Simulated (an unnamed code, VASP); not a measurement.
**Two plane-wave programs on NaI**

```xyz
4
Lattice="5.3923 0.0000 0.0000 -2.6962 4.6699 0.0000 0.0000 0.0000 6.3966" Properties=species:S:1:pos:R:3 pbc="T T T"
Na    2.6962    1.5566    5.9965
Na    0.0000    3.1133    2.7981
I     2.6962    1.5566    2.7989
I     0.0000    3.1133   -0.3994
```

Alike in both runs: functional PBEsol; k mesh 6 × 6 × 4; occupations gaussian, width 0.02 eV; no spin polarisation.

The unnamed code relaxed the structure, and its values are those at the end. VASP's run is a single point on that final structure, the one shown.

|  | VASP | unnamed code |
| --- | --- | --- |
| version | VASP 6.6.1 | unnamed code |
| potentials or method | VASP PAW PBE potentials, release 64 (Na_pv, I), cutoff 520 eV | scalar-relativistic, plane waves, PAW |
| valence electrons in the cell | 28 | 52 |

VASP gave:

| Property | Result |
| --- | --- |
| gap on the k mesh at the Fermi level (eV) | 3.50 |
| least direct gap on the mesh (eV) | 3.50 |
| pressure (GPa) | 0.0 |

**Question.** What did the unnamed code give for the same quantities?

**Answer.** gap on the k mesh at the Fermi level (eV): 3.51; least direct gap on the mesh (eV): 3.51; pressure (GPa): 0.0.

VASP's potentials were made for PBE, not for PBEsol. The functional is the same, so the differences come from potentials, cutoffs and numerics. VASP's potentials hold 28 valence electrons a cell and the unnamed code's 52, so a difference there can come from the potentials and not from the codes.

Neither program's run includes spin-orbit coupling.

How long it took:

- unnamed code: 18 s of wall time on 1 thread of an Arm Neoverse V1, started by `dft run input.yaml --threads 1 --pin off --max-ram 2560MiB --backend cpu --events-out ev --progress --plain --runs-dir out`.

Each time is that of a single run on a shared host, so it is rough. The unnamed code's time covers its whole relaxation, of 2 steps. The unnamed code was a development build. These times show the scale of the cost.
